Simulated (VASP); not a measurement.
# InP (F-43m) in VASP: notebook

InP is run at these levels: PBE; tasks: single point.

Program: VASP 6.6.1. These are calculated values, not measurements. Logs are shortened: lines on timing, memory, paths and dates and some standing lists are left out, and cuts for length are marked.

## (1) The cell of the first run

Symmetry: F-43m, No. 216, cubic system. The conventional cell has a = 5.904 Å, b = 5.904 Å, c = 5.904 Å, α = 90.00°, β = 90.00°, γ = 90.00°. Within 3.4 Å of In (site symmetry -43m) lie 4 P at 2.56 Å. Within 3.4 Å of P (site symmetry -43m) lie 4 In at 2.56 Å.

## (2) Single point, PBE, non-collinear spin, zero start, spin-orbit coupling

INCAR

```
ALGO = Normal
EDIFF = 1E-6
ENCUT = 500
GGA = PE
GGA_COMPAT = F
ISIF = 2
ISMEAR = 0
LASPH = T
LCHARG = T
LORBIT = 11
LORBMOM = T
LREAL = F
LSORBIT = T
LVHAR = T
LWAVE = F
MAGMOM = 0 0 0 0 0 0
NBANDS = 30
NELM = 200
PREC = Accurate
SIGMA = 0.01
```

KPOINTS

```
k-points
0
Gamma
  7 7 7
```

POSCAR

```
InP
1.0
    0.0000000000      2.9519760000      2.9519760000
    2.9519760000      0.0000000000      2.9519760000
    2.9519760000      2.9519760000      0.0000000000
In P
1 1
Direct
    0.0000000000      0.0000000000      0.0000000000
    0.2500000000      0.2500000000      0.2500000000
```

Potentials or basis: VASP PAW PBE potentials, release 64 (In_d, P).

Command:

```console
> cat potpaw_PBE.64/In_d/POTCAR potpaw_PBE.64/P/POTCAR > POTCAR
> mpirun -np 1 vasp_ncl > vasp.out
```

OUTCAR:

```text
EDIFF = 1E-6
   ENCUT = 500
   GGA = PE
   ISIF = 2
   ISMEAR = 0
   LASPH = T
   LORBIT = 11
   LREAL = F
   LSORBIT = T
   NELM = 200
   PREC = Accurate

 ion  position               nearest neighbor table
   1  0.000  0.000  0.000-   2 2.56   2 2.56   2 2.56   2 2.56
   2  0.250  0.250  0.250-   1 2.56   1 2.56   1 2.56   1 2.56

  LATTYP: Found a face centered cubic cell.
 ALAT       =     5.9039520000

  Lattice vectors:

 A1 = (   0.0000000000,   2.9519760000,   2.9519760000)
 A2 = (   2.9519760000,   0.0000000000,   2.9519760000)
 A3 = (   2.9519760000,   2.9519760000,   0.0000000000)

Analysis of symmetry for initial positions (statically):
=====================================================================
 Subroutine PRICEL returns:
 Original cell was already a primitive cell.

 Routine SETGRP: Setting up the symmetry group for a
 face centered cubic supercell.

 Subroutine GETGRP returns: Found 24 space group operations
 (whereof 24 operations were pure point group operations)
 out of a pool of 48 trial point group operations.

The static configuration has the point symmetry T_d .

Analysis of symmetry for dynamics (positions and initial velocities):
=====================================================================
 Subroutine PRICEL returns:
 Original cell was already a primitive cell.

 Routine SETGRP: Setting up the symmetry group for a
 face centered cubic supercell.

 Subroutine GETGRP returns: Found 24 space group operations
 (whereof 24 operations were pure point group operations)
 out of a pool of 48 trial point group operations.

The dynamic configuration has the point symmetry T_d .

Analysis of structural, dynamic, and magnetic symmetry:
=====================================================================
 Subroutine PRICEL returns:
 Original cell was already a primitive cell.

 Routine SETGRP: Setting up the symmetry group for a
 face centered cubic supercell.

 Subroutine GETGRP returns: Found 24 space group operations
 (whereof 24 operations were pure point group operations)
 out of a pool of 48 trial point group operations.

The overall configuration has the point symmetry T_d .

 Subroutine INISYM returns: Found 24 space group operations
 (whereof 24 operations are pure point group operations),
 and found     1 'primitive' translations

----------------------------------------------------------------------------------------
[... 969 lines left out ...]
      1.47599      1.47599      1.47599        -0.000000     -0.000000     -0.000000
 -----------------------------------------------------------------------------------
    total drift:                                0.000000      0.000000      0.000000

  FREE ENERGIE OF THE ION-ELECTRON SYSTEM (eV)
  ---------------------------------------------------
  free  energy   TOTEN  =        -8.4312734729 eV

  energy  without entropy=       -8.4312734729  energy(sigma->0) =       -8.43127347

 orbital moment (x)

 # of ion     p       d       tot
 ----------------------------------------
  1         0.000  -0.000   0.000
  2         0.000   0.000   0.000
 ----------------------------------------
            0.000  -0.000   0.000

 orbital moment (y)

 # of ion     p       d       tot
 ----------------------------------------
  1        -0.000   0.000  -0.000
  2         0.000   0.000   0.000
 ----------------------------------------
           -0.000   0.000  -0.000

 orbital moment (z)

 # of ion     p       d       tot
 ----------------------------------------
  1         0.000   0.000   0.000
  2         0.000   0.000   0.000
 ----------------------------------------
            0.000   0.000   0.000

 Spin-Orbit-Coupling matrix elements

 Ion:    1  E_soc:     -0.0709134
 l=   1
     0.0000000    -0.0053340    -0.0053340
    -0.0053340     0.0000000    -0.0053340
    -0.0053340    -0.0053340     0.0000000
 l=   2
     0.0000000    -0.0013274     0.0000000    -0.0013274    -0.0051574
    -0.0013274     0.0000000    -0.0038681    -0.0013274    -0.0012894
     0.0000000    -0.0038681     0.0000000    -0.0038681     0.0000000
    -0.0013274    -0.0013274    -0.0038681     0.0000000    -0.0012894
    -0.0051574    -0.0012894     0.0000000    -0.0012894     0.0000000
 l=   3
     0.0000000     0.0000000     0.0000000     0.0000000     0.0000000     0.0000000     0.0000000
     0.0000000     0.0000000     0.0000000     0.0000000     0.0000000     0.0000000     0.0000000
     0.0000000     0.0000000     0.0000000     0.0000000     0.0000000     0.0000000     0.0000000
     0.0000000     0.0000000     0.0000000     0.0000000     0.0000000     0.0000000     0.0000000
     0.0000000     0.0000000     0.0000000     0.0000000     0.0000000     0.0000000     0.0000000
     0.0000000     0.0000000     0.0000000     0.0000000     0.0000000     0.0000000     0.0000000
     0.0000000     0.0000000     0.0000000     0.0000000     0.0000000     0.0000000     0.0000000

 Ion:    2  E_soc:     -0.0011116
 l=   1
     0.0000000    -0.0001853    -0.0001853
    -0.0001853     0.0000000    -0.0001853
    -0.0001853    -0.0001853     0.0000000
 l=   2
     0.0000000     0.0000000     0.0000000     0.0000000     0.0000000
     0.0000000     0.0000000     0.0000000     0.0000000     0.0000000
     0.0000000     0.0000000     0.0000000     0.0000000     0.0000000
     0.0000000     0.0000000     0.0000000     0.0000000     0.0000000
     0.0000000     0.0000000     0.0000000     0.0000000     0.0000000
 l=   3
     0.0000000     0.0000000     0.0000000     0.0000000     0.0000000     0.0000000     0.0000000
     0.0000000     0.0000000     0.0000000     0.0000000     0.0000000     0.0000000     0.0000000
     0.0000000     0.0000000     0.0000000     0.0000000     0.0000000     0.0000000     0.0000000
     0.0000000     0.0000000     0.0000000     0.0000000     0.0000000     0.0000000     0.0000000
     0.0000000     0.0000000     0.0000000     0.0000000     0.0000000     0.0000000     0.0000000
     0.0000000     0.0000000     0.0000000     0.0000000     0.0000000     0.0000000     0.0000000
     0.0000000     0.0000000     0.0000000     0.0000000     0.0000000     0.0000000     0.0000000

 total charge

# of ion       s       p       d       tot
------------------------------------------
    1        0.825   0.747   9.897  11.469
    2        1.031   1.485   0.000   2.516
--------------------------------------------------
tot          1.856   2.232   9.897  13.986

 magnetization (x)

# of ion       s       p       d       tot
------------------------------------------
    1       -0.000  -0.000   0.000  -0.000
    2        0.000   0.000   0.000   0.000
--------------------------------------------------
tot         -0.000  -0.000   0.000  -0.000

 magnetization (y)

# of ion       s       p       d       tot
------------------------------------------
    1       -0.000   0.000   0.000   0.000
    2       -0.000   0.000   0.000  -0.000
--------------------------------------------------
tot         -0.000   0.000   0.000   0.000

 magnetization (z)

# of ion       s       p       d       tot
------------------------------------------
    1        0.000  -0.000  -0.000  -0.000
    2        0.000  -0.000   0.000  -0.000
--------------------------------------------------
tot          0.000  -0.000  -0.000  -0.000
```

OSZICAR:

```text
N       E                     dE             d eps       ncg     rms          rms(c)
DAV:   1     0.157504459683E+03    0.15750E+03   -0.78646E+03  1800   0.132E+03
DAV:   2     0.841276208848E+01   -0.14909E+03   -0.14204E+03  1806   0.358E+02
DAV:   3    -0.810434324884E+01   -0.16517E+02   -0.16209E+02  2226   0.127E+02
DAV:   4    -0.880444907209E+01   -0.70011E+00   -0.69854E+00  2142   0.264E+01
DAV:   5    -0.884293596363E+01   -0.38487E-01   -0.38481E-01  2766   0.581E+00    0.556E+00
DAV:   6    -0.845185553336E+01    0.39108E+00   -0.52808E-01  2574   0.137E+01    0.323E+00
DAV:   7    -0.843090120163E+01    0.20954E-01   -0.24475E-01  2830   0.358E+00    0.139E+00
DAV:   8    -0.843031399833E+01    0.58720E-03   -0.17479E-02  2816   0.185E+00    0.763E-01
DAV:   9    -0.843101877813E+01   -0.70478E-03   -0.19746E-03  2100   0.312E-01    0.196E-01
DAV:  10    -0.843110950086E+01   -0.90723E-04   -0.95961E-04  2582   0.560E-01    0.110E-01
DAV:  11    -0.843126134508E+01   -0.15184E-03   -0.28670E-04  2286   0.190E-01    0.168E-02
DAV:  12    -0.843127330399E+01   -0.11959E-04   -0.32579E-05  2266   0.426E-02    0.172E-02
DAV:  13    -0.843127347289E+01   -0.16889E-06   -0.23103E-06  2246   0.136E-02
   1 F= -.84312735E+01 E0= -.84312735E+01  d E =-.127337E-22  mag=     0.0000     0.0000     0.0000
```

It took 2.1 min on 1 thread of Intel Xeon (Emerald Rapids), shared host; peak memory 0.3 GiB.

Results:

```
Free energy                                           : -8.4313 eV
Pressure                                              : 1.7 GPa
Net moment                                            : 0.00 μB per cell
Valence electrons inside the program's atomic spheres : In 11.47; P 2.52
```

Moments on the atoms (μB; x, y, z):
```
In  0.00 0.00 0.00
P   0.00 0.00 0.00
```

## (3) Single point, PBE

INCAR

```
PREC = Accurate
ENCUT = 500
EDIFF = 1E-6
ISMEAR = 0
SIGMA = 0.01
LREAL = F
LASPH = T
NELM = 120
ALGO = Normal
ISIF = 2
LWAVE = F
LCHARG = F
GGA = PE
NBANDS = 16
GGA_COMPAT = F
```

KPOINTS

```
Automatic mesh
0
Gamma
  7 7 7
```

POSCAR is that of step 2.

Potentials or basis: VASP PAW PBE potentials, release 64 (In_d, P).

Command:

```console
> cat potpaw_PBE.64/In_d/POTCAR potpaw_PBE.64/P/POTCAR > POTCAR
> mpirun -np 1 vasp_std > vasp.out
```

Run time: 24 s. Hardware: 1 thread of Intel Xeon 8481C, shared host; peak memory 0.17 GiB.

The run converged. Its results:

```
Free energy            : -8.3955 eV
Pressure               : 1.7 GPa
Band gap on the k mesh : 0.59 eV
```

Levels at points of the mesh, in eV from the valence-band top:
| k point | band 5 | band 6 | band 7 | band 8 | band 9 | band 10 | band 11 | band 12 | band 13 | band 14 |
| --- | --- | --- | --- | --- | --- | --- | --- | --- | --- | --- |
| (0.00, 0.00, 0.00) | -14.01 | -11.37 | 0.00 | 0.00 | 0.00 | 0.59 | 4.09 | 4.09 | 4.09 | 8.48 |

Caveat: semilocal functionals underestimate gaps, and a narrow one can read as zero; spin-orbit coupling is left out, which moves the levels of the heavy elements.

## (4) Single point, PBE, non-collinear spin, zero start, spin-orbit coupling

INCAR

```
SYSTEM = InP
PREC = Accurate
ENCUT = 500
EDIFF = 1E-6
ISMEAR = 0
SIGMA = 0.01
LREAL = .False.
LASPH = .True.
NELM = 200
ALGO = Normal
ISIF = 2
LWAVE = .False.
LCHARG = .False.
MAGMOM = 0 0 0 0 0 0
LORBIT = 11
LSORBIT = .True.
GGA_COMPAT = .False.
LORBMOM = .True.
GGA = PE
NBANDS = 30
```

KPOINTS

```
regular mesh
0
Gamma
  7 7 7
  0 0 0
```

POSCAR is that of step 3.

Potentials or basis: VASP PAW PBE potentials, release 64 (In_d, P).

Command:

```console
> cat potpaw_PBE.64/In_d/POTCAR potpaw_PBE.64/P/POTCAR > POTCAR
> mpirun -np 1 vasp_ncl > vasp.out
```

OUTCAR:

```text
SYSTEM = InP
   PREC = Accurate
   ENCUT = 500
   EDIFF = 1E-6
   ISMEAR = 0
   LREAL = .False.
   LASPH = .True.
   NELM = 200
   ISIF = 2
   LORBIT = 11
   LSORBIT = .True.
   GGA = PE

 ion  position               nearest neighbor table
   1  0.000  0.000  0.000-   2 2.56   2 2.56   2 2.56   2 2.56
   2  0.250  0.250  0.250-   1 2.56   1 2.56   1 2.56   1 2.56

  LATTYP: Found a face centered cubic cell.
 ALAT       =     5.9039520000

  Lattice vectors:

 A1 = (   0.0000000000,   2.9519760000,   2.9519760000)
 A2 = (   2.9519760000,   0.0000000000,   2.9519760000)
 A3 = (   2.9519760000,   2.9519760000,   0.0000000000)

Analysis of symmetry for initial positions (statically):
=====================================================================
 Subroutine PRICEL returns:
 Original cell was already a primitive cell.

 Routine SETGRP: Setting up the symmetry group for a
 face centered cubic supercell.

 Subroutine GETGRP returns: Found 24 space group operations
 (whereof 24 operations were pure point group operations)
 out of a pool of 48 trial point group operations.

The static configuration has the point symmetry T_d .

Analysis of symmetry for dynamics (positions and initial velocities):
=====================================================================
 Subroutine PRICEL returns:
 Original cell was already a primitive cell.

 Routine SETGRP: Setting up the symmetry group for a
 face centered cubic supercell.

 Subroutine GETGRP returns: Found 24 space group operations
 (whereof 24 operations were pure point group operations)
 out of a pool of 48 trial point group operations.

The dynamic configuration has the point symmetry T_d .

Analysis of structural, dynamic, and magnetic symmetry:
=====================================================================
 Subroutine PRICEL returns:
 Original cell was already a primitive cell.

 Routine SETGRP: Setting up the symmetry group for a
 face centered cubic supercell.

 Subroutine GETGRP returns: Found 24 space group operations
 (whereof 24 operations were pure point group operations)
 out of a pool of 48 trial point group operations.

The overall configuration has the point symmetry T_d .

 Subroutine INISYM returns: Found 24 space group operations
 (whereof 24 operations are pure point group operations),
 and found     1 'primitive' translations

----------------------------------------------------------------------------------------

                                     Primitive cell

  volume of cell :      51.4480

  direct lattice vectors                    reciprocal lattice vectors
     0.000000000  2.951976000  2.951976000    -0.169378071  0.169378071  0.169378071
     2.951976000  0.000000000  2.951976000     0.169378071 -0.169378071  0.169378071
     2.951976000  2.951976000  0.000000000     0.169378071  0.169378071 -0.169378071

  length of vectors
     4.174724495  4.174724495  4.174724495     0.293371424  0.293371424  0.293371424

[... 935 lines left out ...]

  FORCE on cell =-STRESS in cart. coord.  units (eV):
  Direction    XX          YY          ZZ          XY          YZ          ZX
  --------------------------------------------------------------------------------------
  -------------------------------------------------------------------------------------
  Total        0.5379276      0.5379276      0.5379276      0.0000000     -0.0000000      0.0000000
  in kB       16.7519735     16.7519735     16.7519735      0.0000000     -0.0000000      0.0000000
  external PRESSURE =      16.7519735 kB  Pullay stress =       0.0000000 kB

 VOLUME and BASIS-vectors are now :
 -----------------------------------------------------------------------------
  energy-cutoff  :      500.00
  volume of cell :       51.45
      direct lattice vectors                 reciprocal lattice vectors
     0.000000000  2.951976000  2.951976000    -0.169378071  0.169378071  0.169378071
     2.951976000  0.000000000  2.951976000     0.169378071 -0.169378071  0.169378071
     2.951976000  2.951976000  0.000000000     0.169378071  0.169378071 -0.169378071

 POSITION                                       TOTAL-FORCE (eV/Angst)
 -----------------------------------------------------------------------------------
      0.00000      0.00000      0.00000         0.000000      0.000000      0.000000
      1.47599      1.47599      1.47599        -0.000000     -0.000000     -0.000000
 -----------------------------------------------------------------------------------
    total drift:                                0.000000      0.000000      0.000000

  FREE ENERGIE OF THE ION-ELECTRON SYSTEM (eV)
  ---------------------------------------------------
  free  energy   TOTEN  =        -8.4312734729 eV

  energy  without entropy=       -8.4312734729  energy(sigma->0) =       -8.43127347

 orbital moment (x)

 # of ion     p       d       tot
 ----------------------------------------
  1         0.000  -0.000   0.000
  2         0.000   0.000   0.000
 ----------------------------------------
            0.000  -0.000   0.000

 orbital moment (y)

 # of ion     p       d       tot
 ----------------------------------------
  1        -0.000   0.000  -0.000
  2         0.000   0.000   0.000
 ----------------------------------------
           -0.000   0.000  -0.000

 orbital moment (z)

 # of ion     p       d       tot
 ----------------------------------------
  1         0.000   0.000   0.000
  2         0.000   0.000   0.000
 ----------------------------------------
            0.000   0.000   0.000

 Spin-Orbit-Coupling matrix elements

 Ion:    1  E_soc:     -0.0709134
 l=   1
     0.0000000    -0.0053340    -0.0053340
    -0.0053340     0.0000000    -0.0053340
    -0.0053340    -0.0053340     0.0000000
 l=   2
     0.0000000    -0.0013274     0.0000000    -0.0013274    -0.0051574
    -0.0013274     0.0000000    -0.0038681    -0.0013274    -0.0012894
     0.0000000    -0.0038681     0.0000000    -0.0038681     0.0000000
    -0.0013274    -0.0013274    -0.0038681     0.0000000    -0.0012894
    -0.0051574    -0.0012894     0.0000000    -0.0012894     0.0000000
 l=   3
     0.0000000     0.0000000     0.0000000     0.0000000     0.0000000     0.0000000     0.0000000
     0.0000000     0.0000000     0.0000000     0.0000000     0.0000000     0.0000000     0.0000000
     0.0000000     0.0000000     0.0000000     0.0000000     0.0000000     0.0000000     0.0000000
     0.0000000     0.0000000     0.0000000     0.0000000     0.0000000     0.0000000     0.0000000
     0.0000000     0.0000000     0.0000000     0.0000000     0.0000000     0.0000000     0.0000000
     0.0000000     0.0000000     0.0000000     0.0000000     0.0000000     0.0000000     0.0000000
     0.0000000     0.0000000     0.0000000     0.0000000     0.0000000     0.0000000     0.0000000

 Ion:    2  E_soc:     -0.0011116
 l=   1
     0.0000000    -0.0001853    -0.0001853
    -0.0001853     0.0000000    -0.0001853
    -0.0001853    -0.0001853     0.0000000
 l=   2
     0.0000000     0.0000000     0.0000000     0.0000000     0.0000000
     0.0000000     0.0000000     0.0000000     0.0000000     0.0000000
     0.0000000     0.0000000     0.0000000     0.0000000     0.0000000
     0.0000000     0.0000000     0.0000000     0.0000000     0.0000000
     0.0000000     0.0000000     0.0000000     0.0000000     0.0000000
 l=   3
     0.0000000     0.0000000     0.0000000     0.0000000     0.0000000     0.0000000     0.0000000
     0.0000000     0.0000000     0.0000000     0.0000000     0.0000000     0.0000000     0.0000000
     0.0000000     0.0000000     0.0000000     0.0000000     0.0000000     0.0000000     0.0000000
     0.0000000     0.0000000     0.0000000     0.0000000     0.0000000     0.0000000     0.0000000
     0.0000000     0.0000000     0.0000000     0.0000000     0.0000000     0.0000000     0.0000000
     0.0000000     0.0000000     0.0000000     0.0000000     0.0000000     0.0000000     0.0000000
     0.0000000     0.0000000     0.0000000     0.0000000     0.0000000     0.0000000     0.0000000

 total charge

# of ion       s       p       d       tot
------------------------------------------
    1        0.825   0.747   9.897  11.469
    2        1.031   1.485   0.000   2.516
--------------------------------------------------
tot          1.856   2.232   9.897  13.986

 magnetization (x)

# of ion       s       p       d       tot
------------------------------------------
    1       -0.000  -0.000   0.000  -0.000
    2        0.000   0.000   0.000   0.000
--------------------------------------------------
tot         -0.000  -0.000   0.000  -0.000

 magnetization (y)

# of ion       s       p       d       tot
------------------------------------------
    1       -0.000   0.000   0.000   0.000
    2       -0.000   0.000   0.000  -0.000
--------------------------------------------------
tot         -0.000   0.000   0.000   0.000

 magnetization (z)

# of ion       s       p       d       tot
------------------------------------------
    1        0.000  -0.000  -0.000  -0.000
    2        0.000  -0.000   0.000  -0.000
--------------------------------------------------
tot          0.000  -0.000  -0.000  -0.000
```

It took 90 s on 1 thread of Intel Xeon 8481C, shared host; peak memory 0.31 GiB.

What came out:

```
Free energy                                           : -8.4313 eV
Pressure                                              : 1.7 GPa
Net moment                                            : 0.00 μB per cell
Valence electrons inside the program's atomic spheres : In 11.47; P 2.52
```

Moments on the atoms (μB; x, y, z):
```
In  0.00 0.00 0.00
P   0.00 0.00 0.00
```
